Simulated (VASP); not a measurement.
A run of VASP 6.6.1 is set up as follows.

File INCAR:

```
  PREC = Accurate
  ENCUT = 600
  EDIFF = 1E-7
  ISMEAR = -1
  SIGMA = 0.08
  LREAL = False
  LASPH = True
  NELM = 120
  ALGO = Normal
  ISIF = 3
  LWAVE = False
  LCHARG = False
  IBRION = 2
  NSW = 60
  EDIFFG = -0.005
  PSTRESS = 1800.0
  GGA_COMPAT = False
  NELMIN = 4
```

KPOINTS

```
Automatic mesh
0
Gamma
  15 15 4
```

The input POSCAR:

```
Mg
1.0
    2.3493462561      0.0000000000      0.0000000000
   -1.1746731281      2.0345935401      0.0000000000
    0.0000000000      0.0000000000      7.6353753324
Mg
4
Direct
    0.0000000000      0.0000000000      0.0000000000
    0.0000000000      0.0000000000      0.5000000000
    0.3333333333      0.6666666667      0.2500000000
    0.6666666667      0.3333333333      0.7500000000
```

Potentials or basis: VASP PAW LDA potentials, release 64 (Mg).

Run with:

```console
$ cat potpaw_LDA.64/Mg/POTCAR > POTCAR
$ mpirun -np 1 vasp_std > vasp.out
```

(1) Predict the space group after relaxing (to 0.1 Å).

(2) What does it give for the band gap on the k mesh?

(3) Estimate the relaxed volume.

(4) What does it give for the relaxed cell?

## Answers

(1) P6_3/mmc (No. 194).

(2) zero (bands 4 and 5 overlap by 2.54 eV).

(3) 9.22 Å³/atom.

(4) a = 2.359 Å, b = 2.359 Å, c = 7.654 Å, α = 90.00°, β = 90.00°, γ = 120.00°.

Caveat: the cell is relaxed towards a set pressure, so the run minimises the enthalpy, not the energy.

Cost: the LDA cell relaxation behind this (4 atoms in its input) took 1.9 min on one MPI rank of Intel Xeon 8481C. The host was shared with other jobs.
